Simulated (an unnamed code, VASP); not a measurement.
# BaC: VASP beside the unnamed code

INCAR

```
ALGO     = Normal         # electronic algorithm
EDIFF    = 1E-7           # SCF threshold, eV
EDIFFG   = -0.04          # ionic threshold
ENCUT    = 600            # plane-wave cutoff, eV
GGA      = PE             # functional
IBRION   = 2              # ionic algorithm
ISIF     = 3              # what is computed and relaxed
ISMEAR   = 0              # smearing method
ISPIN    = 2              # spin polarisation
LASPH    = True           # aspherical terms in the spheres
LCHARG   = False          # write CHGCAR
LORBIT   = 11             # projections on sites
LREAL    = False          # projectors in reciprocal space
LWAVE    = False          # write WAVECAR
MAGMOM   = 0.18 1.4       # initial moments
NELM     = 150            # most SCF steps
NSW      = 90             # ionic steps
PREC     = Accurate       # precision mode
SIGMA    = 0.1            # smearing width, eV
```

KPOINTS

```
k-points
0
Gamma
  6 6 6
```

POSCAR

```
BaC
1.0
    0.0000000000      2.9341465991      2.9341465991
    2.9341465991      0.0000000000      2.9341465991
    2.9341465991      2.9341465991      0.0000000000
Ba C
1 1
Direct
    0.0000000000      0.0000000000      0.0000000000
    0.7500000000      0.7500000000      0.7500000000
```

Input for the unnamed code:

```yaml
crystal:
  lattice:
    - [0.0, 2.9341465991, 2.9341465991]
    - [2.9341465991, 0.0, 2.9341465991]
    - [2.9341465991, 2.9341465991, 0.0]
  atoms:
    - { symbol: Ba, position: [0.0, 0.0, 0.0], spin: 0.18 }
    - { symbol: C, position: [0.75, 0.75, 0.75], spin: 1.4 }
basis:
  ecutwfc: 420
kpoints:
  mp_grid: { grid: [6, 6, 6] }
hamiltonian:
  xc: pbe
scf:
  occupations: { method: gaussian, width: 0.1 }
  lower_state_search: "off"
output:
  forces: true
  stress: true
  eigenvalues: true
  populations: true
magnetization:
  spin_polarized: true
relax:
  adjacent_minimum: "off"
  f_tol: 0.04
  max_steps: 70
  cell: { stress_tol: 0.4 }
```

Alike in both runs: task relaxation of cell and atoms; functional PBE; k mesh 6 × 6 × 6; occupations gaussian, width 0.1 eV; collinear spin.

```csv
,VASP,unnamed code
version,VASP 6.6.1,unnamed code
potentials or method,"VASP PAW PBE potentials, release 64 (Ba_sv, C), cutoff 600 eV","scalar-relativistic, plane waves, PAW"
valence electrons in the cell,14,14
```

VASP gave:

| Property | Result |
| --- | --- |
| gap on the k mesh at the Fermi level, each at its own relaxed structure (eV) | none |
| net moment per atom (μB) | 1.00 |
| size of the moment on the site where the two differ most (μB) | 0.85 |
| relaxed volume (Å³/atom) | 34.56 |
| relaxed cell length with the largest relative difference (Å) | 4.607 |

Question: Which values does the unnamed code return?

Answer: gap on the k mesh at the Fermi level, each at its own relaxed structure (eV): none; net moment per atom (μB): 1.00; size of the moment on the site where the two differ most (μB): 1.49; relaxed volume (Å³/atom): 33.54; relaxed cell length with the largest relative difference (Å): 4.561.

Site moments also hang on the region over which each program counts them. A gap of «none» marks a metal or a gap that the smearing closes.

Neither program's run includes spin-orbit coupling. Noted on VASP's run: the volume moved by over 15 %.

Cost of the runs:

- unnamed code: 19 s of wall time on 1 thread of an Intel Xeon 6975P-C (Granite Rapids), started by `dft run input.yaml --threads 1 --pin off --max-ram 2560MiB --backend cpu --events-out ev --progress --plain --runs-dir out`.

Each run was timed once on a host shared with other jobs, which can slow it. The unnamed code's time covers its whole relaxation, of 7 steps. The unnamed code was a development build.
